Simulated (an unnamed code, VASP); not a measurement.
Al3GaN4: VASP beside the unnamed code

```xyz
8
Lattice="2.9146 0.0000 0.0000 0.0000 2.9146 0.0000 0.0000 0.0000 8.2588" Properties=species:S:1:pos:R:3 pbc="T T T"
Al    0.0000    0.0000    2.0996
Al    1.4573    1.4573    4.1294
Al    0.0000    0.0000    6.1592
Ga    1.4573    1.4573    0.0000
N     0.0000    0.0000    0.0000
N     1.4573    1.4573    2.1156
N     0.0000    0.0000    4.1294
N     1.4573    1.4573    6.1433
```

Alike in both runs: functional PBE; k mesh 6 × 6 × 2; occupations gaussian, width 0.1 eV; no spin polarisation.

The unnamed code relaxed the structure, and its values are those at the end. VASP's run is a single point on that final structure, the one shown.

```csv
,VASP,unnamed code
version,VASP 6.6.1,unnamed code
potentials or method,"VASP PAW PBE potentials, release 64 (Al, Ga_d, N), cutoff 520 eV","scalar-relativistic, plane waves, PAW"
valence electrons in the cell,42,42
```

VASP gave:

- gap on the k mesh at the Fermi level (eV): 2.32
- least direct gap on the mesh (eV): 2.88
- pressure (GPa): 0.0
- rms of the force components (eV/Å): 0.006

Problem. Which values does the unnamed code return?

Solution. gap on the k mesh at the Fermi level (eV): 2.33; least direct gap on the mesh (eV): 2.89; pressure (GPa): 0.0; rms of the force components (eV/Å): 0.002.

Time and hardware:

- unnamed code: 37 s of wall time on 1 thread of an Intel Xeon at 2.7 GHz, started by `dft run input.yaml --threads 1 --pin off --max-ram 2560MiB --backend cpu --events-out ev --progress --plain --runs-dir out`.

Each time is that of a single run on a host shared with other jobs, which can slow it. The unnamed code's time covers its whole relaxation, of 10 steps. The unnamed code was a development build.
